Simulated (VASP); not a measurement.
# ZnS2 (P4_2/mnm) in VASP: single point with PBE

Aim: the single point of ZnS2 with PBE.

Program: VASP 6.6.1. These are calculated values, not measurements. Logs are shortened: lines on timing, memory, paths and dates and some standing lists are left out, and cuts for length are marked.

**1. The cell of the first run**

It takes space group P4_2/mnm (No. 136, tetragonal). The conventional cell has a = 5.950 Å, b = 5.950 Å, c = 3.828 Å, α = 90.00°, β = 90.00°, γ = 90.00°. Within 3.3 Å of Zn (site symmetry mmm) lie 6 S at 2.54 Å. S (site symmetry m2m) has 3 Zn at 2.54 Å and 1 S at 3.33 Å within 3.4 Å.

The cell was built from a structure type or drawn by symmetry, and may not be a known phase.

**2. Single point, PBE**

Input file INCAR:

```
ALGO = Normal
EDIFF = 1E-6
ENCUT = 520
GGA = PE
ISIF = 2
ISMEAR = 0
LASPH = True
LCHARG = False
LREAL = False
LWAVE = False
NBANDS = 33
NELM = 100
PREC = Accurate
SIGMA = 0.1
```

Input file KPOINTS:

```
k-points
0
Gamma
  4 4 4
```

Input file POSCAR:

```
ZnS2
1.0
    5.9499259600      0.0000000000      0.0000000000
    0.0000000000      5.9499259600      0.0000000000
    0.0000000000      0.0000000000      3.8277626500
Zn S
2 4
Direct
    0.0000000000      0.0000000000      0.0000000000
    0.5000000000      0.5000000000      0.5000000000
    0.8022809700      0.1977190300      0.5000000000
    0.6977190300      0.6977190300      0.0000000000
    0.3022809700      0.3022809700      0.0000000000
    0.1977190300      0.8022809700      0.5000000000
```

Potentials or basis: VASP PAW PBE potentials, release 64 (Zn, S).

The run is started by

```
cat potpaw_PBE.64/Zn/POTCAR potpaw_PBE.64/S/POTCAR > POTCAR
mpirun -np 1 vasp_std > vasp.out
```

OUTCAR:

```text
EDIFF = 1E-6
   ENCUT = 520
   GGA = PE
   ISIF = 2
   ISMEAR = 0
   LASPH = True
   LREAL = False
   NELM = 100
   PREC = Accurate

 ion  position               nearest neighbor table
   1  0.000  0.000  0.000-   3 2.54   6 2.54   3 2.54   6 2.54   5 2.54   4 2.54
   2  0.500  0.500  0.500-   4 2.54   5 2.54   4 2.54   5 2.54   3 2.54   6 2.54
   3  0.802  0.198  0.500-   1 2.54   1 2.54   2 2.54
   4  0.698  0.698  0.000-   2 2.54   2 2.54   1 2.54
   5  0.302  0.302  0.000-   2 2.54   2 2.54   1 2.54
   6  0.198  0.802  0.500-   1 2.54   1 2.54   2 2.54

  LATTYP: Found a simple tetragonal cell.
 ALAT       =     5.9499259600
 C/A-ratio  =     0.6433294592

  Lattice vectors:

 A1 = (   5.9499259600,   0.0000000000,   0.0000000000)
 A2 = (   0.0000000000,   5.9499259600,   0.0000000000)
 A3 = (   0.0000000000,   0.0000000000,   3.8277626500)

Analysis of symmetry for initial positions (statically):
=====================================================================
 Subroutine PRICEL returns:
 Original cell was already a primitive cell.

 Routine SETGRP: Setting up the symmetry group for a
 simple tetragonal supercell.

 Subroutine GETGRP returns: Found 16 space group operations
 (whereof  8 operations were pure point group operations)
 out of a pool of 16 trial point group operations.

The static configuration has the point symmetry D_2h.
 The point group associated with its full space group is D_4h.

Analysis of symmetry for dynamics (positions and initial velocities):
=====================================================================
 Subroutine PRICEL returns:
 Original cell was already a primitive cell.

 Routine SETGRP: Setting up the symmetry group for a
 simple tetragonal supercell.

 Subroutine GETGRP returns: Found 16 space group operations
 (whereof  8 operations were pure point group operations)
 out of a pool of 16 trial point group operations.

The dynamic configuration has the point symmetry D_2h.
 The point group associated with its full space group is D_4h.

 Subroutine INISYM returns: Found 16 space group operations
 (whereof  8 operations are pure point group operations),
 and found     1 'primitive' translations

----------------------------------------------------------------------------------------

                                     Primitive cell

  volume of cell :     135.5090

  direct lattice vectors                    reciprocal lattice vectors
     5.949925960  0.000000000  0.000000000     0.168069318  0.000000000  0.000000000
     0.000000000  5.949925960  0.000000000     0.000000000  0.168069318  0.000000000
     0.000000000  0.000000000  3.827762650     0.000000000  0.000000000  0.261249218

  length of vectors
     5.949925960  5.949925960  3.827762650     0.168069318  0.168069318  0.261249218

  position of ions in fractional coordinates (direct lattice)
     0.000000000  0.000000000  0.000000000
     0.500000000  0.500000000  0.500000000
     0.802280970  0.197719030  0.500000000
     0.697719030  0.697719030  0.000000000
     0.302280970  0.302280970  0.000000000
     0.197719030  0.802280970  0.500000000

  ion indices of the primitive-cell ions
   primitive index   ion index
                 1           1
                 2           2
                 3           3
                 4           4
                 5           5
                 6           6

----------------------------------------------------------------------------------------

 KPOINTS: k-points

Automatic generation of k-mesh.
 Grid dimensions read from file:
 generate k-points for:    4    4    4

 Generating k-lattice:

  Cartesian coordinates                     Fractional coordinates (reciprocal lattice)
     0.042017330  0.000000000  0.000000000     0.250000000  0.000000000  0.000000000
     0.000000000  0.042017330  0.000000000     0.000000000  0.250000000  0.000000000
     0.000000000  0.000000000  0.065312305     0.000000000  0.000000000  0.250000000

  Length of vectors
     0.042017330  0.042017330  0.065312305

  Shift w.r.t. Gamma in fractional coordinates (k-lattice)
     0.000000000  0.000000000  0.000000000

 Subroutine IBZKPT returns following result:
 ===========================================

 Found     18 irreducible k-points:

 Following reciprocal coordinates:
            Coordinates               Weight
  0.000000  0.000000  0.000000      1.000000
  0.250000  0.000000  0.000000      4.000000
  0.500000  0.000000  0.000000      2.000000
  0.250000  0.250000  0.000000      4.000000
  0.500000  0.250000  0.000000      4.000000
  0.500000  0.500000  0.000000      1.000000
[... 10 lines left out ...]
  0.500000  0.250000  0.500000      4.000000
  0.500000  0.500000  0.500000      1.000000
   k-points           NKPTS =     18   k-points in BZ     NKDIM =     18   number of bands    NBANDS=     33
   number of dos      NEDOS =    301   number of ions     NIONS =      6
   total plane-waves  NPLWV =  64512
   dimension x,y,z NGX =    48 NGY =   48 NGZ =   28
   dimension x,y,z NGXF=    96 NGYF=   96 NGZF=   56
   ions per type =               2   4
   NGX,Y,Z   is equivalent  to a cutoff of  13.41, 13.41, 12.16 a.u.
   NGXF,Y,Z  is equivalent  to a cutoff of  26.82, 26.82, 24.32 a.u.
 SYSTEM =  unknown system
   PREC   = accura    normal or accurate (medium, high low for compatibility)
   ISTART =      0    job   : 0-new  1-cont  2-samecut
   ICHARG =      2    charge: 1-file 2-atom 10-const
   ISPIN  =      1    spin polarized calculation?
   LNONCOLLINEAR =      F non collinear calculations
   LSORBIT =      F    spin-orbit coupling
   LASPH  =      T    aspherical Exc in radial PAW
   ENCUT  =  520.0 eV  38.22 Ry    6.18 a.u.  11.06 11.06  7.12*2*pi/ulx,y,z
   NELM   =    100;   NELMIN=  2; NELMDL= -5     # of ELM steps
   EDIFF  = 0.1E-05   stopping-criterion for ELM
   LREAL  =      F    real-space projection
   EDIFFG = 0.1E-04   stopping-criterion for IOM
   NSW    =      0    number of steps for IOM
   IBRION =     -1    ionic relax: 0-MD 1-quasi-New 2-CG
   NFREE  =      0    steps in history (QN), initial steepest desc. (CG)
   ISIF   =      2    stress and relaxation
   ISYM   =      2    0-nonsym 1-usesym 2-fastsym
   POTIM  = 0.5000    time-step for ionic-motion
   TEBEG  =    0.0;   TEEND  =   0.0 temperature during run
   PSTRESS=    0.0 pullay stress
   NELECT =      48.0000    total number of electrons
   NUPDOWN=      -1.0000    fix difference up-down
   EMIN   =  10.00;   EMAX   =-10.00  energy-range for DOS
   EFERMI =   0.00;   METHOD = LEGACY
   ISMEAR =     0;   SIGMA  =   0.10  broadening in eV -4-tet -1-fermi 0-gaus
   EFERMI_NEDOS =   21; number of points for ismear=-14 and -15
   IALGO  =     38    algorithm
   IMIX   =      4    mixing-type and parameters
     AMIX     =   0.40;   BMIX     =  1.00
     AMIX_MAG =   1.60;   BMIX_MAG =  1.00
  volume/ion in A,a.u.               =      22.58       152.41
  Fermi-wavevector in a.u.,A,eV,Ry     =   1.158331  2.188927 18.255342  1.341730
  Thomas-Fermi vector in A             =   2.294934
   LORBIT       =      0    0 simple, 1 ext, 2 COOP (PROOUT), +10 PAW based schemes
   GGA     = PE    functional components
   LHFCALC =     F    Hartree Fock is set to
   AEXX    =    0.0000 exact exchange contribution
   IVDW    =     0    specifies the selected vdW correction
   LEPSILON=     F    determine dielectric tensor
   LRPA    =     F    only Hartree local field effects (RPA)
 non-spin polarized calculation
 Gauss-broadening in eV      SIGMA  =   0.10
  energy-cutoff  :      520.00
  volume of cell :      135.51
 maximum number of plane-waves:      3680
 NGX is ok and might be reduce to    48
   NGX = 23   NGY = 23   NGZ = 15

 number of electron      47.9999986 magnetization

 Free energy of the ion-electron system (eV)
  ---------------------------------------------------
  ext. energy  EPLUGINS =         0.00000000
  ---------------------------------------------------
  free energy    TOTEN  =       -16.81267909 eV

  energy without entropy =      -16.75367333  energy(sigma->0) =      -16.78317621

 E-fermi :   1.4186     XC(G=0):  -9.1933

 val. band max:        1.4086196502   @ k =   0.5000   0.2500   0.0000
 cond. band min:       1.4254623196   @ k =   0.2500   0.2500   0.0000
 fundamental gap:      0.0168426694
 Fermi energy:         1.4186052995

 k-point     1 :       0.0000    0.0000    0.0000
  band No.  band energies     occupation
      1     -11.3530      2.00000
      2      -9.9440      2.00000
      3      -9.9440      2.00000
      4      -9.8377      2.00000
      5      -5.0638      2.00000
      6      -5.0145      2.00000
[... 25 lines left out ...]
     32       8.2903      0.00000
     33      10.6311      0.00000

 k-point     2 :       0.2500    0.0000    0.0000
  band No.  band energies     occupation
      1     -11.2097      2.00000
      2     -10.3053      2.00000
      3      -9.8980      2.00000
      4      -9.7420      2.00000
      5      -4.9919      2.00000
      6      -4.8946      2.00000
[... 25 lines left out ...]
     32       8.8451      0.00000
     33       9.5317      0.00000

 k-point     3 :       0.5000    0.0000    0.0000
  band No.  band energies     occupation
      1     -10.8173      2.00000
      2     -10.8173      2.00000
      3      -9.7963      2.00000
      4      -9.7963      2.00000
      5      -4.8921      2.00000
      6      -4.8921      2.00000
[... 25 lines left out ...]
     32       8.6008      0.00000
     33       9.0523      0.00000

 k-point     4 :       0.2500    0.2500    0.0000
  band No.  band energies     occupation
      1     -11.0798      2.00000
      2     -10.3786      2.00000
      3      -9.9973      2.00000
      4      -9.7690      2.00000
      5      -5.0500      2.00000
      6      -4.8982      2.00000
[... 457 lines left out ...]
     32       9.3509      0.00000
     33       9.8972      0.00000

 k-point    17 :       0.5000    0.2500    0.5000
  band No.  band energies     occupation
      1     -10.1599      2.00000
      2     -10.1599      2.00000
      3      -9.8878      2.00000
      4      -9.8878      2.00000
      5      -4.8888      2.00000
      6      -4.8888      2.00000
[... 25 lines left out ...]
     32       9.2610      0.00000
     33       9.6072      0.00000

 k-point    18 :       0.5000    0.5000    0.5000
  band No.  band energies     occupation
      1     -10.1705      2.00000
      2     -10.1705      2.00000
      3      -9.8620      2.00000
      4      -9.8620      2.00000
      5      -4.8088      2.00000
      6      -4.8088      2.00000
[... 25 lines left out ...]
     32       8.5815      0.00000
     33      10.0519      0.00000

------------------------ aborting loop because EDIFF is reached ----------------------------------------

  FORCE on cell =-STRESS in cart. coord.  units (eV):
  Direction    XX          YY          ZZ          XY          YZ          ZX
  --------------------------------------------------------------------------------------
  -------------------------------------------------------------------------------------
  Total       -4.8860566     -4.8860566     -6.7620152     -0.0000000      0.0000000      0.0000000
  in kB      -57.7698114    -57.7698114    -79.9500247     -0.0000000      0.0000000      0.0000000
  external PRESSURE =     -65.1632158 kB  Pullay stress =       0.0000000 kB

 VOLUME and BASIS-vectors are now :
 -----------------------------------------------------------------------------
  energy-cutoff  :      520.00
  volume of cell :      135.51
      direct lattice vectors                 reciprocal lattice vectors
     5.949925960  0.000000000  0.000000000     0.168069318  0.000000000  0.000000000
     0.000000000  5.949925960  0.000000000     0.000000000  0.168069318  0.000000000
     0.000000000  0.000000000  3.827762650     0.000000000  0.000000000  0.261249218

 POSITION                                       TOTAL-FORCE (eV/Angst)
 -----------------------------------------------------------------------------------
      0.00000      0.00000      0.00000         0.000000      0.000000     -0.000000
      2.97496      2.97496      1.91388         0.000000      0.000000     -0.000000
      4.77351      1.17641      1.91388         0.340233     -0.340233     -0.000000
      4.15138      4.15138      0.00000        -0.340233     -0.340233     -0.000000
      1.79855      1.79855      0.00000         0.340233      0.340233      0.000000
      1.17641      4.77351      1.91388        -0.340233      0.340233     -0.000000
 -----------------------------------------------------------------------------------
    total drift:                                0.000000     -0.000000     -0.000000

  FREE ENERGIE OF THE ION-ELECTRON SYSTEM (eV)
  ---------------------------------------------------
  free  energy   TOTEN  =       -16.8126790919 eV

  energy  without entropy=      -16.7536733316  energy(sigma->0) =      -16.78317621
```

Wall time 60 s (1 thread of AMD EPYC 7R13 (Zen 3), shared host); peak memory 0.23 GiB.

Results:

| Quantity | Value |
| --- | --- |
| Free energy | -16.8127 eV |
| Pressure | -6.5 GPa |
| Largest force | 0.481 eV/Å |
| Band gap on the k mesh | zero (bands 24 and 25 overlap by 0.99 eV) |

Forces in eV/Å, atoms in the order of the input:
```
Zn   0.000  0.000  0.000
Zn   0.000  0.000  0.000
S    0.340 -0.340  0.000
S   -0.340 -0.340  0.000
S    0.340  0.340  0.000
S   -0.340  0.340  0.000
```

Stress tensor (GPa, compression positive):
```
-5.78  0.00  0.00
 0.00 -5.78  0.00
 0.00  0.00 -8.00
```

Levels at points of the mesh, in eV from the Fermi level:
| k point | band 22 | band 23 | band 24 | band 25 | band 26 | band 27 |
| --- | --- | --- | --- | --- | --- | --- |
| (0.00, 0.00, 0.00) | -0.02 | -0.02 | 0.34 | 0.34 | 0.67 | 2.19 |
| (0.50, 0.00, 0.00) | -0.96 | 0.12 | 0.12 | 0.33 | 0.33 | 4.16 |
| (0.50, 0.50, 0.00) | -0.80 | -0.46 | -0.46 | -0.11 | -0.11 | 4.13 |
| (0.00, 0.00, 0.50) | -1.09 | -1.02 | -1.02 | -0.65 | -0.65 | 4.11 |
| (0.50, 0.00, 0.50) | -1.05 | -0.36 | -0.36 | 0.37 | 0.37 | 4.53 |
| (0.50, 0.50, 0.50) | -0.94 | -0.26 | -0.26 | -0.10 | -0.10 | 3.28 |

Caveat: the k points lie up to 0.41 Å⁻¹ apart, too coarse for converged energies and pressures of a metal.
